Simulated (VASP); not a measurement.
Write the native input for VASP 6.6.1 that does the following.

* Task: single point
* Functional: PBE
* Potentials or basis: VASP PAW PBE potentials, release 64 (K_sv, Zn, Os, C, N)
* Cutoff: 520 eV
* k mesh: 4 × 4 × 4
* Occupations: gaussian, width 0.02 eV
* Spin: no spin polarisation
* Dipole correction: no
* Further INCAR settings: LREAL = Auto; ALGO = Normal; EDIFF = 1e-06; NBANDS = 60

The structure of K2ZnOsC6N6 lies in POSCAR:

```
K2ZnOsC6N6
1.0
    0.0000000000      5.3932636137      5.3932636137
    5.3932636137      0.0000000000      5.3932636137
    5.3932636137      5.3932636137      0.0000000000
K Zn Os C N
2 1 1 6 6
Direct
    0.2500000000      0.2500000000      0.2500000000
    0.7500000000      0.7500000000      0.7500000000
    0.0000000000      0.0000000000      0.0000000000
    0.5000000000      0.5000000000      0.5000000000
    0.7943252600      0.2056747400      0.2056747400
    0.2056747400      0.7943252600      0.2056747400
    0.2056747400      0.2056747400      0.7943252600
    0.2056747400      0.7943252600      0.7943252600
    0.7943252600      0.2056747400      0.7943252600
    0.7943252600      0.7943252600      0.2056747400
    0.6852217580      0.3147782420      0.3147782420
    0.3147782420      0.6852217580      0.3147782420
    0.3147782420      0.3147782420      0.6852217580
    0.3147782420      0.6852217580      0.6852217580
    0.6852217580      0.3147782420      0.6852217580
    0.6852217580      0.6852217580      0.3147782420
```

One way to write it, as run:

INCAR

```
SYSTEM = K2ZnOsC6N6
ALGO = Normal ; EDIFF = 1E-6
ENCUT = 520 ; GGA = PE
ISIF = 2 ; ISMEAR = 0
LASPH = .TRUE. ; LCHARG = .FALSE.
LREAL = Auto ; LWAVE = .FALSE.
NBANDS = 60 ; NELM = 100
PREC = Accurate ; SIGMA = 0.02
```

KPOINTS

```
k-points
0
G
  4 4 4
  0 0 0
```

Potentials or basis: VASP PAW PBE potentials, release 64 (K_sv, Zn, Os, C, N).

The run is started by

```bash
$ cat potpaw_PBE.64/K_sv/POTCAR potpaw_PBE.64/Zn/POTCAR potpaw_PBE.64/Os/POTCAR potpaw_PBE.64/C/POTCAR potpaw_PBE.64/N/POTCAR > POTCAR
$ mpirun -np 1 vasp_std > vasp.out
```

It gave:

```
Pressure               : 0.6 GPa
Largest force          : 0.320 eV/Å
Band gap on the k mesh : 2.57 eV (least direct gap 3.10 eV)
```

Caveat: spin-orbit coupling is left out, which moves the levels of the heavy elements.

Run time: 11 min on 1 thread of Intel(R) Xeon(R) 6975P-C (Granite Rapids) (shared host), peak memory 0.54 GiB.
